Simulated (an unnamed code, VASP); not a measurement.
# Two plane-wave programs on SiC2

File INCAR:

```
SYSTEM = SiC2
PREC = Accurate
ENCUT = 600
EDIFF = 1E-7
ISMEAR = 0
SIGMA = 0.1
LREAL = .FALSE.
LASPH = .TRUE.
NELM = 60
ALGO = Normal
ISIF = 3
LWAVE = .FALSE.
LCHARG = .FALSE.
GGA = PE
IBRION = 2
NSW = 90
EDIFFG = -0.04
```

File KPOINTS:

```
regular mesh
0
G
  8 8 8
  0 0 0
```

The input POSCAR:

```
SiC2
1.0
   -1.6881747700      1.6881747700      7.1623189600
    1.6881747700     -1.6881747700      7.1623189600
    1.6881747700      1.6881747700     -7.1623189600
Si C
2 4
Direct
    0.0000000000      0.0000000000      0.0000000000
    0.7500000000      0.2500000000      0.5000000000
    0.6666666700      0.6666666700      0.0000000000
    0.3333333300      0.3333333300      0.0000000000
    0.4166666700      0.9166666700      0.5000000000
    0.0833333300      0.5833333300      0.5000000000
```

Input for the unnamed code:

```yaml
crystal:
  lattice:
    - [-1.68817477, 1.68817477, 7.16231896]
    - [1.68817477, -1.68817477, 7.16231896]
    - [1.68817477, 1.68817477, -7.16231896]
  atoms:
    - { symbol: Si, position: [0.0, 0.0, 0.0] }
    - { symbol: Si, position: [0.75, 0.25, 0.5] }
    - { symbol: C, position: [0.66666667, 0.66666667, 0.0] }
    - { symbol: C, position: [0.33333333, 0.33333333, 0.0] }
    - { symbol: C, position: [0.41666667, 0.91666667, 0.5] }
    - { symbol: C, position: [0.08333333, 0.58333333, 0.5] }
basis:
  ecutwfc: 420
kpoints:
  mp_grid: { grid: [8, 8, 8] }
hamiltonian:
  xc: pbe
scf:
  occupations: { method: gaussian, width: 0.1 }
  lower_state_search: "off"
output:
  forces: true
  stress: true
  eigenvalues: true
relax:
  adjacent_minimum: "off"
  f_tol: 0.04
  max_steps: 70
  cell: { stress_tol: 0.4 }
```

Alike in both runs: task relaxation of cell and atoms; functional PBE; k mesh 8 × 8 × 8; occupations gaussian, width 0.1 eV; no spin polarisation.

|  | VASP | unnamed code |
| --- | --- | --- |
| version | VASP 6.6.1 | unnamed code |
| potentials or method | VASP PAW PBE potentials, release 64 (Si, C), cutoff 600 eV | scalar-relativistic, plane waves, PAW |
| valence electrons in the cell | 24 | 24 |

```tsv
	VASP	unnamed code	unnamed code less VASP
gap on the k mesh at the Fermi level, each at its own relaxed structure (eV)	0.89	0.89	-0.003
relaxed volume (Å³/atom)	9.05	9.08	+0.024
relaxed length of the cell vector where the two differ most in proportion (Å)	6.602	6.609	+0.0065
```

Noted on VASP's run: the volume moved by over 15 %.

Time and hardware:

|  | unnamed code | VASP |
| --- | --- | --- |
| wall time | 75 s | not given |
| run on | 1 thread | 1 core |
| processor | Intel Xeon at 2.5 GHz (Skylake/Cascade Lake) | AMD EPYC 7R43 (Zen 3) |
| launch command | `dft run input.yaml --threads 1 --pin off --max-ram 2560MiB --backend cpu --events-out ev --progress --plain --runs-dir out` | `mpirun -np 1 vasp_std > vasp.out` |

Each run was timed once on a host shared with other jobs, which can slow it. The unnamed code's time covers its whole relaxation, of 8 steps. The unnamed code was a development build.
